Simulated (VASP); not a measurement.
Runs of VASP 6.6.1 on CsPbCl3. The structure is that of space group Pm-3m (No. 221), or close to it. The cells are those of the table. 

```csv
task,level,cell,k mesh,cutoff (eV),smearing,grid for exact exchange (PRECFOCK),share of exact exchange,screening parameter,gap on the mesh (eV),pressure (GPa)
single point,HSE06,"a = 5.605 Å, 5 atoms",2 × 2 × 2,400,gaussian 0.01 eV,Normal,0.25,0.2079 1/Å,2.69,(a)
relaxation of cell and atoms,PBEsol,"relaxed to 2 GPa from a = 5.605 Å, 5 atoms",5 × 5 × 5,600,fermi-dirac 0.05 eV,-,-,-,2.71,2.0
single point,PBEsol,"a = 4.849 Å, 5 atoms",5 × 5 × 5,520,fermi-dirac 0.05 eV,-,-,-,(c),30.1
single point,PBE,"a = 5.605 Å, 5 atoms",6 × 6 × 6,500,fermi-dirac 0.02 eV,-,-,-,1.94,1.7
relaxation of cell and atoms,PBEsol,"relaxed to 10 GPa from a = 5.605 Å, 5 atoms",5 × 5 × 5,600,fermi-dirac 0.05 eV,-,-,-,(b),10.0
```

Alike in all rows: potentials or basis VASP PAW PBE potentials, release 64 (Pb_d, Cs_sv, Cl); no spin polarisation.

**Question.** Estimate the missing entries.

**Answer.** (a) 2.5; (b) 2.21; (c) 1.58.

Caveats: some runs use coarse meshes; spin-orbit coupling is left out, which moves the levels of the heavy elements; the PAW data sets were made with another functional, which shifts forces and pressure a little (at least some runs); an odd mesh through Γ misses points on the zone boundary, where band edges can lie (at least some runs); the cell is relaxed towards a set pressure, so the run minimises the enthalpy, not the energy (at least some runs); the cell stands under pressure (at least some runs).

A k mesh can miss the band edges, and the runs leave out spin-orbit coupling on Cs, Pb.

Wall-clock times with 5 atoms in the input: PBEsol single point, 40 s; PBE single point, 84 s; HSE06 single point, 3.8 min; PBEsol cell relaxation (2 runs), 3 to 7.4 min each. They ran on one MPI rank of AMD EPYC 7R43 (Zen 3) or Intel Xeon 8481C. Launch command: `mpirun -np 1 vasp_std > vasp.out`. The times give a sense of scale, and aren't a controlled comparison. The hosts were shared with other jobs, which can slow a run.
